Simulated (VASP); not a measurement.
# AlAs in VASP: single point with PBE

Aim: the single point of AlAs with PBE.

Everything below comes from runs of VASP 6.6.1. Logs are shortened: lines on timing, memory, paths and dates and some standing lists are left out, and cuts for length are marked.

## 1. The cell of the first run

The cell holds a slab with vacuum, 8 atoms: a = 4.003 Å, b = 4.003 Å, c = 25.622 Å, α = 90.00°, β = 90.00°, γ = 120.00°.

## 2. Single point, PBE

File INCAR:

```
PREC = Accurate ; ENCUT = 400
EDIFF = 1E-6 ; ISMEAR = -1
SIGMA = 0.05 ; LREAL = F
LASPH = T ; NELM = 120
ALGO = Normal ; ISIF = 2
LWAVE = F ; LCHARG = F
LDIPOL = T ; IDIPOL = 3
DIPOL = 0.5 0.5 0.500 ; GGA = PE
NBANDS = 26 ; GGA_COMPAT = F
NELMDL = -8
```

File KPOINTS:

```
Automatic mesh
0
Gamma
  8 8 1
```

File POSCAR:

```
AlAs
1.0
    4.0027900669      0.0000000000      0.0000000000
   -2.0013950335      3.4665178840      0.0000000000
    0.0000000000      0.0000000000     25.6218593124
As Al
4 4
Direct
    0.0000000000      0.0000000000      0.2927188034
    0.3333333333      0.6666666667      0.4202764629
    0.6666666667      0.3333333333      0.5478341223
    0.0000000000      0.0000000000      0.6753917817
    0.3333333333      0.6666666667      0.3246082183
    0.6666666667      0.3333333333      0.4521658777
    0.0000000000      0.0000000000      0.5797235371
    0.3333333333      0.6666666667      0.7072811966
```

Potentials or basis: VASP PAW PBE potentials, release 64 (As, Al).

Command:

```bash
cat potpaw_PBE.64/As/POTCAR potpaw_PBE.64/Al/POTCAR > POTCAR
mpirun -np 1 vasp_std > vasp.out
```

OUTCAR:

```text
PREC = Accurate
   ENCUT = 400
   EDIFF = 1E-6
   ISMEAR = -1
   LREAL = F
   LASPH = T
   NELM = 120
   ISIF = 2
   GGA = PE
   NELMDL = -8

 ion  position               nearest neighbor table
   1  0.000  0.000  0.293-   5 2.45   5 2.45   5 2.45
   2  0.333  0.667  0.420-   6 2.45   6 2.45   6 2.45   5 2.45
   3  0.667  0.333  0.548-   7 2.45   7 2.45   7 2.45   6 2.45
   4  0.000  0.000  0.675-   8 2.45   8 2.45   8 2.45   7 2.45
   5  0.333  0.667  0.325-   1 2.45   1 2.45   1 2.45   2 2.45
   6  0.667  0.333  0.452-   2 2.45   2 2.45   2 2.45   3 2.45
   7  0.000  0.000  0.580-   3 2.45   3 2.45   3 2.45   4 2.45
   8  0.333  0.667  0.707-   4 2.45   4 2.45   4 2.45

  LATTYP: Found a hexagonal cell.
 ALAT       =     4.0027900669
 C/A-ratio  =     6.4010000235

  Lattice vectors:

 A1 = (   4.0027900669,   0.0000000000,   0.0000000000)
 A2 = (  -2.0013950335,   3.4665178840,   0.0000000000)
 A3 = (   0.0000000000,   0.0000000000,  25.6218593124)

Analysis of symmetry for initial positions (statically):
=====================================================================
 Subroutine PRICEL returns:
 Original cell was already a primitive cell.

 Routine SETGRP: Setting up the symmetry group for a
 hexagonal supercell.

 Subroutine GETGRP returns: Found  6 space group operations
 (whereof  6 operations were pure point group operations)
 out of a pool of 24 trial point group operations.

The static configuration has the point symmetry C_3v.

Analysis of symmetry for dynamics (positions and initial velocities):
=====================================================================
 Subroutine PRICEL returns:
 Original cell was already a primitive cell.

 Routine SETGRP: Setting up the symmetry group for a
 hexagonal supercell.

 Subroutine GETGRP returns: Found  6 space group operations
 (whereof  6 operations were pure point group operations)
 out of a pool of 24 trial point group operations.

The dynamic configuration has the point symmetry C_3v.

 Subroutine INISYM returns: Found  6 space group operations
 (whereof  6 operations are pure point group operations),
 and found     1 'primitive' translations

----------------------------------------------------------------------------------------

                                     Primitive cell

  volume of cell :     355.5223

  direct lattice vectors                    reciprocal lattice vectors
     4.002790067  0.000000000  0.000000000     0.249825742  0.144236960  0.000000000
    -2.001395034  3.466517884  0.000000000     0.000000000  0.288473919  0.000000000
     0.000000000  0.000000000 25.621859312     0.000000000  0.000000000  0.039029174

  length of vectors
     4.002790067  4.002790067 25.621859312     0.288473919  0.288473919  0.039029174

  position of ions in fractional coordinates (direct lattice)
     0.000000000  0.000000000  0.292718803
     0.333333333  0.666666667  0.420276463
     0.666666667  0.333333333  0.547834122
     0.000000000  0.000000000  0.675391782
     0.333333333  0.666666667  0.324608218
     0.666666667  0.333333333  0.452165878
     0.000000000  0.000000000  0.579723537
     0.333333333  0.666666667  0.707281197

  ion indices of the primitive-cell ions
   primitive index   ion index
                 1           1
                 2           2
                 3           3
                 4           4
                 5           5
                 6           6
                 7           7
                 8           8

----------------------------------------------------------------------------------------

 KPOINTS: Automatic mesh

Automatic generation of k-mesh.
 Grid dimensions read from file:
 generate k-points for:    8    8    1

 Generating k-lattice:

  Cartesian coordinates                     Fractional coordinates (reciprocal lattice)
     0.031228218  0.018029620  0.000000000     0.125000000  0.000000000  0.000000000
     0.000000000  0.036059240  0.000000000     0.000000000  0.125000000  0.000000000
     0.000000000  0.000000000  0.039029174     0.000000000  0.000000000  1.000000000

  Length of vectors
     0.036059240  0.036059240  0.039029174

  Shift w.r.t. Gamma in fractional coordinates (k-lattice)
     0.000000000  0.000000000  0.000000000

 Subroutine IBZKPT returns following result:
 ===========================================

 Found     10 irreducible k-points:

 Following reciprocal coordinates:
            Coordinates               Weight
  0.000000  0.000000  0.000000      1.000000
  0.125000  0.000000  0.000000      6.000000
  0.250000  0.000000  0.000000      6.000000
  0.375000 -0.000000  0.000000      6.000000
  0.500000  0.000000  0.000000      3.000000
  0.125000  0.125000  0.000000      6.000000
  0.250000  0.125000  0.000000     12.000000
  0.375000  0.125000  0.000000     12.000000
  0.250000  0.250000  0.000000      6.000000
  0.375000  0.250000  0.000000      6.000000
   k-points           NKPTS =     10   k-points in BZ     NKDIM =     10   number of bands    NBANDS=     26
   number of dos      NEDOS =    301   number of ions     NIONS =      8
   total plane-waves  NPLWV = 131712
   dimension x,y,z NGX =    28 NGY =   28 NGZ =  168
   dimension x,y,z NGXF=    56 NGYF=   56 NGZF=  336
   ions per type =               4   4
   NGX,Y,Z   is equivalent  to a cutoff of  11.63, 11.63, 10.90 a.u.
   NGXF,Y,Z  is equivalent  to a cutoff of  23.26, 23.26, 21.80 a.u.
 SYSTEM =  unknown system
   PREC   = accura    normal or accurate (medium, high low for compatibility)
   ISTART =      0    job   : 0-new  1-cont  2-samecut
   ICHARG =      2    charge: 1-file 2-atom 10-const
   ISPIN  =      1    spin polarized calculation?
   LNONCOLLINEAR =      F non collinear calculations
   LSORBIT =      F    spin-orbit coupling
   LASPH  =      T    aspherical Exc in radial PAW
   ENCUT  =  400.0 eV  29.40 Ry    5.42 a.u.   6.53  6.53 41.78*2*pi/ulx,y,z
   NELM   =    120;   NELMIN=  2; NELMDL= -8     # of ELM steps
   EDIFF  = 0.1E-05   stopping-criterion for ELM
   LREAL  =      F    real-space projection
   EDIFFG = 0.1E-04   stopping-criterion for IOM
   NSW    =      0    number of steps for IOM
   IBRION =     -1    ionic relax: 0-MD 1-quasi-New 2-CG
   NFREE  =      0    steps in history (QN), initial steepest desc. (CG)
   ISIF   =      2    stress and relaxation
   ISYM   =      2    0-nonsym 1-usesym 2-fastsym
   POTIM  = 0.5000    time-step for ionic-motion
   TEBEG  =    0.0;   TEEND  =   0.0 temperature during run
   PSTRESS=    0.0 pullay stress
   NELECT =      32.0000    total number of electrons
   NUPDOWN=      -1.0000    fix difference up-down
   EMIN   =  10.00;   EMAX   =-10.00  energy-range for DOS
   EFERMI =   0.00;   METHOD = LEGACY
   ISMEAR =    -1;   SIGMA  =   0.05  broadening in eV -4-tet -1-fermi 0-gaus
   EFERMI_NEDOS =   21; number of points for ismear=-14 and -15
   IALGO  =     38    algorithm
   IMIX   =      4    mixing-type and parameters
     AMIX     =   0.40;   BMIX     =  1.00
     AMIX_MAG =   1.60;   BMIX_MAG =  1.00
  volume/ion in A,a.u.               =      44.44       299.90
  Fermi-wavevector in a.u.,A,eV,Ry     =   0.733673  1.386441  7.323690  0.538276
  Thomas-Fermi vector in A             =   1.826439
   LORBIT       =      0    0 simple, 1 ext, 2 COOP (PROOUT), +10 PAW based schemes
   GGA     = PE    functional components
   LHFCALC =     F    Hartree Fock is set to
   AEXX    =    0.0000 exact exchange contribution
   IVDW    =     0    specifies the selected vdW correction
   LEPSILON=     F    determine dielectric tensor
   LRPA    =     F    only Hartree local field effects (RPA)
 non-spin polarized calculation
  energy-cutoff  :      400.00
  volume of cell :      355.52
 maximum number of plane-waves:      6551
 NGX is ok and might be reduce to    28

 number of electron      32.0000000 magnetization

 dipolmoment           0.000000      0.000000     -0.178589 electrons x Angstroem

 Free energy of the ion-electron system (eV)
  ---------------------------------------------------
  ext. energy  EPLUGINS =         0.00000000
  ---------------------------------------------------
  free energy    TOTEN  =       -34.99159514 eV

  energy without entropy =      -34.92303646  energy(sigma->0) =      -34.95731580

 E-fermi :  -0.0491     XC(G=0):  -5.2084

 val. band max:       -0.0509468949   @ k =   0.1250   0.0000   0.0000
 cond. band min:      -0.0352866943   @ k =   0.3750   0.1250   0.0000
 fundamental gap:      0.0156602006
 Fermi energy:        -0.0491339623

 k-point     1 :       0.0000    0.0000    0.0000
  band No.  band energies     occupation
      1     -12.7783      2.00000
      2     -12.1118      2.00000
      3     -11.4683      2.00000
      4     -10.4419      2.00000
      5      -6.0264      2.00000
      6      -4.5805      2.00000
[... 18 lines left out ...]
     25       3.7720      0.00000
     26       3.7720      0.00000

 k-point     2 :       0.1250    0.0000    0.0000
  band No.  band energies     occupation
      1     -12.6499      2.00000
      2     -11.9898      2.00000
      3     -11.3514      2.00000
      4     -10.3237      2.00000
      5      -5.9344      2.00000
      6      -4.5663      2.00000
[... 18 lines left out ...]
     25       3.7859      0.00000
     26       4.1545      0.00000

 k-point     3 :       0.2500    0.0000    0.0000
  band No.  band energies     occupation
      1     -12.2950      2.00000
      2     -11.6590      2.00000
      3     -11.0380      2.00000
      4     -10.0061      2.00000
      5      -5.7987      2.00000
      6      -4.9638      2.00000
[... 18 lines left out ...]
     25       4.4516      0.00000
     26       4.9122      0.00000

 k-point     4 :       0.3750   -0.0000    0.0000
  band No.  band energies     occupation
      1     -11.8364      2.00000
      2     -11.2567      2.00000
      3     -10.6675      2.00000
      4      -9.6279      2.00000
      5      -6.1652      2.00000
      6      -5.8417      2.00000
[... 18 lines left out ...]
     25       4.4813      0.00000
     26       4.8333      0.00000

 k-point     5 :       0.5000    0.0000    0.0000
  band No.  band energies     occupation
      1     -11.5883      2.00000
      2     -11.0640      2.00000
      3     -10.4936      2.00000
      4      -9.4480      2.00000
      5      -6.5108      2.00000
      6      -6.2216      2.00000
[... 18 lines left out ...]
     25       4.3471      0.00000
     26       4.9129      0.00000

 k-point     6 :       0.1250    0.1250    0.0000
  band No.  band energies     occupation
      1     -12.4074      2.00000
      2     -11.7624      2.00000
      3     -11.1351      2.00000
      4     -10.1048      2.00000
      5      -5.8095      2.00000
      6      -4.7278      2.00000
[... 18 lines left out ...]
     25       4.1404      0.00000
     26       4.3684      0.00000

 k-point     7 :       0.2500    0.1250    0.0000
  band No.  band energies     occupation
      1     -11.9912      2.00000
      2     -11.3864      2.00000
      3     -10.7847      2.00000
      4      -9.7480      2.00000
      5      -5.8945      2.00000
      6      -5.4565      2.00000
[... 18 lines left out ...]
     25       4.5415      0.00000
     26       4.7030      0.00000

 k-point     8 :       0.3750    0.1250    0.0000
  band No.  band energies     occupation
      1     -11.6039      2.00000
      2     -11.0692      2.00000
      3     -10.4968      2.00000
      4      -9.4511      2.00000
      5      -6.3524      2.00000
      6      -6.0703      2.00000
[... 18 lines left out ...]
     25       4.4150      0.00000
     26       4.9973      0.00000

 k-point     9 :       0.2500    0.2500    0.0000
  band No.  band energies     occupation
      1     -11.6189      2.00000
      2     -11.0748      2.00000
      3     -10.5000      2.00000
      4      -9.4543      2.00000
      5      -6.1456      2.00000
      6      -5.8792      2.00000
[... 18 lines left out ...]
     25       4.8599      0.00000
     26       5.1369      0.00000

 k-point    10 :       0.3750    0.2500    0.0000
  band No.  band energies     occupation
      1     -11.4314      2.00000
      2     -10.9342      2.00000
      3     -10.3713      2.00000
      4      -9.3197      2.00000
      5      -6.2907      2.00000
      6      -6.0508      2.00000
[... 18 lines left out ...]
     25       5.1075      0.00000
     26       5.5248      0.00000

------------------------ aborting loop because EDIFF is reached ----------------------------------------

 vacuum level on the upper side and lower side of the slab       (xc-potential included)        -1.285         1.012

  FORCE on cell =-STRESS in cart. coord.  units (eV):
  Direction    XX          YY          ZZ          XY          YZ          ZX
  --------------------------------------------------------------------------------------
  -------------------------------------------------------------------------------------
  Total        2.1107661      2.1107661      4.1747403     -0.0000000      0.0000000     -0.0000000
  in kB        9.5122620      9.5122620     18.8136536     -0.0000000      0.0000000     -0.0000000
  external PRESSURE =      12.6127258 kB  Pullay stress =       0.0000000 kB

 VOLUME and BASIS-vectors are now :
 -----------------------------------------------------------------------------
  energy-cutoff  :      400.00
  volume of cell :      355.52
      direct lattice vectors                 reciprocal lattice vectors
     4.002790067  0.000000000  0.000000000     0.249825742  0.144236960  0.000000000
    -2.001395034  3.466517884  0.000000000     0.000000000  0.288473919  0.000000000
     0.000000000  0.000000000 25.621859312     0.000000000  0.000000000  0.039029174

 POSITION                                       TOTAL-FORCE (eV/Angst)
 -----------------------------------------------------------------------------------
      0.00000      0.00000      7.50000        -0.000000     -0.000000     -0.119700
     -0.00000      2.31101     10.76826         0.000000     -0.000000      0.520115
      2.00140      1.15551     14.03653        -0.000000      0.000000      0.429793
      0.00000      0.00000     17.30479         0.000000      0.000000      0.702790
     -0.00000      2.31101      8.31707         0.000000     -0.000000     -0.470218
      2.00140      1.15551     11.58533         0.000000     -0.000000     -0.437021
      0.00000      0.00000     14.85359         0.000000     -0.000000     -0.490823
     -0.00000      2.31101     18.12186         0.000000     -0.000000     -0.134936
 -----------------------------------------------------------------------------------
    total drift:                               -0.000000     -0.000000      0.000044

  FREE ENERGIE OF THE ION-ELECTRON SYSTEM (eV)
  ---------------------------------------------------
  free  energy   TOTEN  =       -34.9915951379 eV

  energy  without entropy=      -34.9230364588  energy(sigma->0) =      -34.95731580

 vacuum level on the upper side and lower side of the slab         3.385         5.753
```

Wall time 4.3 min (1 thread of Intel Xeon (Emerald Rapids), shared host); peak memory 0.36 GiB.

Results:

```yaml
Free_energy: -34.9916 eV
Largest_force: 0.703 eV/Å
Band_gap_on_the_k_mesh: zero (bands 16 and 17 overlap by 0.18 eV)
```

Forces on the atoms (eV/Å):
```
As   0.000  0.000 -0.120
As   0.000  0.000  0.520
As   0.000  0.000  0.430
As   0.000  0.000  0.703
Al   0.000  0.000 -0.470
Al   0.000  0.000 -0.437
Al   0.000  0.000 -0.491
Al   0.000  0.000 -0.135
```

Levels at points of the mesh, in eV from the Fermi level:
```tsv
k point	band 14	band 15	band 16	band 17	band 18	band 19
(0.00, 0.00, 0.00)	-0.62	0.19	0.19	0.30	1.25	1.83
(0.50, 0.00, 0.00)	-1.77	-0.87	-0.36	0.05	0.91	1.73
```
